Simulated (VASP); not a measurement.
AlCd2O: relaxation of cell and atoms with PBE

AlCd2O:

```
Al Cd O
1.0
     3.41723    0.00000    0.00000
     0.00000    3.41723    0.00000
     0.00000    0.00000    3.77231
Al Cd O
1 2 1
Direct
  0.00000 0.00000 0.50000
  0.50000 0.50000 0.00000
  0.00000 0.00000 0.00000
  0.50000 0.50000 0.50000
```

The cell was generated, and may not be a known phase.

```json
{"Program": "VASP 6.6.1", "Task": "relaxation of cell and atoms", "Functional": "PBE", "Potentials or basis": "VASP PAW PBE potentials, release 64 (Al, Cd, O)", "Cutoff": "600 eV", "k mesh": "6 × 6 × 4", "Occupations": "gaussian, width 0.1 eV", "Spin": "no spin polarisation", "Dipole correction": "no", "Further INCAR settings": "ALGO = Normal; EDIFF = 1e-07; IBRION = 2; EDIFFG = -0.04; NSW = 90; ISIF = 3"}
```

| Quantity | Value |
| --- | --- |
| Relaxed volume | 18.54 Å³/atom |
| Relaxed cell | a = 3.802 Å, b = 3.802 Å, c = 5.130 Å, α = 90.00°, β = 90.00°, γ = 90.00° |
| Space group after relaxing (to 0.1 Å) | P4/mmm (No. 123) |
| Energy gained by relaxing | 3095.9 meV/atom |
| Ionic steps | 9 |
| Pressure after relaxing | 0.1 GPa |
| Band gap on the k mesh | zero (an odd number of electrons rules out a gap without spin polarisation) |

Stress tensor (GPa, compression positive):
```
0.03 0.00 0.00
0.00 0.03 0.00
0.00 0.00 0.19
```

The path:
```
step  energy change (eV)  largest force (eV/Å)  pressure (GPa)  volume (Å³)
   1              0.0000                0.0000          168.39        44.05
   2              1.2620                0.0000          -40.51       154.73
   3            -11.8010                0.0000           -9.88        87.48
   4            -12.1028                0.0000           -7.31        82.78
   5            -12.3762                0.0000            1.51        72.71
   6            -12.3805                0.0000            0.13        73.86
   7            -12.3822                0.0000           -0.16        74.21
   8            -12.3827                0.0000           -0.43        74.55
   9            -12.3835                0.0000            0.08        74.15
```

Final structure:
```
CELL_PARAMETERS angstrom
3.80180 0.00000 0.00000
0.00000 3.80180 0.00000
0.00000 0.00000 5.13016
ATOMIC_POSITIONS crystal
Al 0.00000 0.00000 0.50000
Cd 0.50000 0.50000 0.00000
Cd 0.00000 0.00000 0.00000
O 0.50000 0.50000 0.50000
```

Levels at points of the mesh, in eV from the Fermi level:
| k point | band 15 | band 16 | band 17 | band 18 | band 19 | band 20 |
| --- | --- | --- | --- | --- | --- | --- |
| (0.00, 0.00, 0.00) | -2.19 | -0.74 | 0.29 | 3.19 | 3.19 | 5.89 |
| (0.50, 0.00, 0.00) | -2.05 | -1.83 | -0.18 | 2.22 | 3.00 | 4.23 |
| (0.50, 0.50, 0.00) | -2.44 | -0.30 | -0.30 | 0.50 | 0.67 | 3.32 |
| (0.00, 0.00, 0.50) | -1.98 | -0.88 | 3.04 | 3.04 | 4.53 | 4.92 |
| (0.50, 0.00, 0.50) | -1.74 | -0.03 | 0.11 | 1.35 | 5.26 | 6.46 |
| (0.50, 0.50, 0.50) | -2.63 | -1.59 | -1.35 | -1.35 | 2.56 | 4.54 |

Wall time 3 min on 1 thread of Intel(R) Xeon(R) 6975P-C (Granite Rapids), with other jobs on the host, peak memory 0.19 GiB.

Caveat: the k points lie up to 0.31 Å⁻¹ apart in the final cell, too coarse for converged energies and pressures of a metal; the volume moved by over 15 % at a fixed basis, so the end points are rough.
